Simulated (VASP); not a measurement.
# BP (F-43m) in VASP: further runs, part 2 of 2

VASP 6.6.1.

**6. Single point, r2SCAN**

File POSCAR:

```
BP
1.0
    0.0000000000      2.2690000000      2.2690000000
    2.2690000000      0.0000000000      2.2690000000
    2.2690000000      2.2690000000      0.0000000000
B P
1 1
Direct
    0.0000000000      0.0000000000      0.0000000000
    0.7500000000      0.7500000000      0.7500000000
```

File INCAR.step1:

```
SYSTEM = BP
PREC     = Accurate       ! precision mode
ENCUT    = 550            ! plane-wave cutoff, eV
ISMEAR   = 0              ! smearing method
SIGMA    = 0.01           ! smearing width, eV
LREAL    = .FALSE.        ! projectors in reciprocal space
LASPH    = .TRUE.         ! aspherical terms in the spheres
NELM     = 120            ! most SCF steps
NBANDS   = 11             ! bands
GGA      = PE             ! functional
ALGO     = Normal         ! electronic algorithm
EDIFF    = 1E-5           ! SCF threshold, eV
LWAVE    = .TRUE.         ! write WAVECAR
LCHARG   = .FALSE.        ! write CHGCAR
GGA_COMPAT= .FALSE.
```

File INCAR.step2:

```
SYSTEM = BP
PREC     = Accurate       ! precision mode
ENCUT    = 550            ! plane-wave cutoff, eV
EDIFF    = 1E-6           ! SCF threshold, eV
ISMEAR   = 0              ! smearing method
SIGMA    = 0.01           ! smearing width, eV
LREAL    = .FALSE.        ! projectors in reciprocal space
LASPH    = .TRUE.         ! aspherical terms in the spheres
NELM     = 120            ! most SCF steps
ALGO     = Normal         ! electronic algorithm
ISIF     = 2              ! what is computed and relaxed
LWAVE    = .FALSE.        ! write WAVECAR
LCHARG   = .FALSE.        ! write CHGCAR
METAGGA  = R2SCAN         ! meta-GGA
LMIXTAU  = .TRUE.       
NBANDS   = 11             ! bands
ISTART   = 1            
GGA_COMPAT= .FALSE.
```

File KPOINTS:

```
regular mesh
0
G
  8 8 8
  0 0 0
```

Potentials or basis: VASP PAW PBE potentials, release 64 (B, P).

Run with:

```
$ cat potpaw_PBE.64/B/POTCAR potpaw_PBE.64/P/POTCAR > POTCAR
$ cp INCAR.step1 INCAR
$ mpirun -np 1 vasp_std > vasp.out
$ cp INCAR.step2 INCAR
$ mpirun -np 1 vasp_std > vasp.out
```

OUTCAR:

```text
SYSTEM = BP
   PREC = Accurate
   ENCUT = 550
   EDIFF = 1E-6
   ISMEAR = 0
   LREAL = .FALSE.
   LASPH = .TRUE.
   NELM = 120
   ISIF = 2
   METAGGA = R2SCAN
   ISTART = 1

 ion  position               nearest neighbor table
   1  0.000  0.000  0.000-   2 1.97   2 1.97   2 1.97   2 1.97
   2  0.750  0.750  0.750-   1 1.97   1 1.97   1 1.97   1 1.97

  LATTYP: Found a face centered cubic cell.
 ALAT       =     4.5380000000

  Lattice vectors:

 A1 = (   0.0000000000,   2.2690000000,   2.2690000000)
 A2 = (   2.2690000000,   0.0000000000,   2.2690000000)
 A3 = (   2.2690000000,   2.2690000000,   0.0000000000)

Analysis of symmetry for initial positions (statically):
=====================================================================
 Subroutine PRICEL returns:
 Original cell was already a primitive cell.

 Routine SETGRP: Setting up the symmetry group for a
 face centered cubic supercell.

 Subroutine GETGRP returns: Found 24 space group operations
 (whereof 24 operations were pure point group operations)
 out of a pool of 48 trial point group operations.

The static configuration has the point symmetry T_d .

Analysis of symmetry for dynamics (positions and initial velocities):
=====================================================================
 Subroutine PRICEL returns:
 Original cell was already a primitive cell.

 Routine SETGRP: Setting up the symmetry group for a
 face centered cubic supercell.

 Subroutine GETGRP returns: Found 24 space group operations
 (whereof 24 operations were pure point group operations)
 out of a pool of 48 trial point group operations.

The dynamic configuration has the point symmetry T_d .

 Subroutine INISYM returns: Found 24 space group operations
 (whereof 24 operations are pure point group operations),
 and found     1 'primitive' translations

----------------------------------------------------------------------------------------

[... 119 lines left out ...]
   AEXX    =    0.0000 exact exchange contribution
   IVDW    =     0    specifies the selected vdW correction
   LEPSILON=     F    determine dielectric tensor
   LRPA    =     F    only Hartree local field effects (RPA)
 non-spin polarized calculation
 Gauss-broadening in eV      SIGMA  =   0.01
  energy-cutoff  :      550.00
  volume of cell :       23.36
 maximum number of plane-waves:       701
 NGX is ok and might be reduce to    28

 number of electron       8.0000000 magnetization

 Free energy of the ion-electron system (eV)
  ---------------------------------------------------
  ext. energy  EPLUGINS =         0.00000000
  ---------------------------------------------------
  free energy    TOTEN  =       -17.31046100 eV

  energy without entropy =      -17.31046100  energy(sigma->0) =      -17.31046100

 E-fermi :   7.5397     XC(G=0): -11.5005

 val. band max:        7.3892894394   @ k =   0.0000   0.0000   0.0000
 cond. band min:       8.8664693082   @ k =   0.3750   0.3750   0.0000
 fundamental gap:      1.4771798688
 Fermi energy:         7.5396505125

 k-point     1 :       0.0000    0.0000    0.0000
  band No.  band energies     occupation
      1      -8.8698      2.00000
      2       7.3893      2.00000
      3       7.3893      2.00000
      4       7.3893      2.00000
      5      11.0298      0.00000
      6      11.0298      0.00000
      7      11.0298      0.00000
      8      15.4001      0.00000
      9      19.7932      0.00000
     10      20.0361      0.00000
     11      20.0361      0.00000
[... 309 lines left out ...]
 k-point    24 :      -0.3750    0.2500    0.1250
  band No.  band energies     occupation
      1      -4.6758      2.00000
      2      -1.5189      2.00000
      3       2.6262      2.00000
      4       4.1096      2.00000
      5      11.9493      0.00000
      6      12.9480      0.00000
      7      16.2870      0.00000
      8      17.8991      0.00000
      9      18.4768      0.00000
     10      22.6950      0.00000
     11      25.1929      0.00000

 [... further k-points ...]

------------------------ aborting loop because EDIFF is reached ----------------------------------------

  FORCE on cell =-STRESS in cart. coord.  units (eV):
  Direction    XX          YY          ZZ          XY          YZ          ZX
  --------------------------------------------------------------------------------------
  -------------------------------------------------------------------------------------
  Total       -0.0966370     -0.0966370     -0.0966370     -0.0000000     -0.0000000     -0.0000000
  in kB       -6.6270572     -6.6270572     -6.6270572     -0.0000000     -0.0000000     -0.0000000
  external PRESSURE =      -6.6270572 kB  Pullay stress =       0.0000000 kB

 VOLUME and BASIS-vectors are now :
 -----------------------------------------------------------------------------
  energy-cutoff  :      550.00
  volume of cell :       23.36
      direct lattice vectors                 reciprocal lattice vectors
     0.000000000  2.269000000  2.269000000    -0.220361393  0.220361393  0.220361393
     2.269000000  0.000000000  2.269000000     0.220361393 -0.220361393  0.220361393
     2.269000000  2.269000000  0.000000000     0.220361393  0.220361393 -0.220361393

 POSITION                                       TOTAL-FORCE (eV/Angst)
 -----------------------------------------------------------------------------------
      0.00000      0.00000      0.00000         0.000000      0.000000      0.000000
      3.40350      3.40350      3.40350        -0.000000     -0.000000     -0.000000
 -----------------------------------------------------------------------------------
    total drift:                                0.000000      0.000000      0.000000

  FREE ENERGIE OF THE ION-ELECTRON SYSTEM (eV)
  ---------------------------------------------------
  free  energy   TOTEN  =       -17.3104609955 eV

  energy  without entropy=      -17.3104609955  energy(sigma->0) =      -17.31046100
```

OUTCAR.step1:

```text
SYSTEM = BP
   PREC = Accurate
   ENCUT = 550
   ISMEAR = 0
   LREAL = .FALSE.
   LASPH = .TRUE.
[... 558 lines left out ...]
      0.00000      0.00000      0.00000         0.000000      0.000000      0.000000
      3.40350      3.40350      3.40350        -0.000000     -0.000000     -0.000000
 -----------------------------------------------------------------------------------
    total drift:                                0.000000      0.000000      0.000000

  FREE ENERGIE OF THE ION-ELECTRON SYSTEM (eV)
  ---------------------------------------------------
  free  energy   TOTEN  =       -12.9292112205 eV

  energy  without entropy=      -12.9292112205  energy(sigma->0) =      -12.92921122
```

Run time: 59 s. Hardware: 1 thread of Intel Xeon Platinum 8259CL at 2.50GHz (Skylake/Cascade Lake), shared host; peak memory 0.15 GiB.

Results:

```yaml
Free_energy: -17.3105 eV
Pressure: -0.7 GPa
Band_gap_on_the_k_mesh: 1.48 eV (least direct gap 3.64 eV)
```

Caveat: the PAW data sets were made with another functional, which shifts forces and pressure a little. r2SCAN opens gaps a little over a GGA but as a rule still falls short of measured ones.

**7. The runs side by side**

| level | potentials or basis | cutoff (eV) | gap on the mesh (eV) | pressure (GPa) |
| --- | --- | --- | --- | --- |
| LDA | VASP PAW LDA potentials, release 64 (B, P) | 500 | 1.22 | -5.3 |
| PBE | VASP PAW PBE potentials, release 64 (B, P) | 500 | 1.27 | 0.9 |
| RPBE | VASP PAW PBE potentials, release 64 (B, P) | 500 | 1.28 | 3.5 |
| revPBE | VASP PAW PBE potentials, release 64 (B, P) | 500 | 1.28 | 2.9 |
| r2SCAN | VASP PAW PBE potentials, release 64 (B, P) | 550 | 1.48 | -0.7 |

Alike in all rows: task single point; no spin polarisation; cell as given; k mesh 8 × 8 × 8; smearing gaussian 0.01 eV.

Caveats: the PAW data sets were made with another functional, which shifts forces and pressure a little (at least some runs); the cell stands under tension (at least some runs); the cell stands under pressure (at least some runs).

Absolute energies hang on the potentials; compare differences alone.
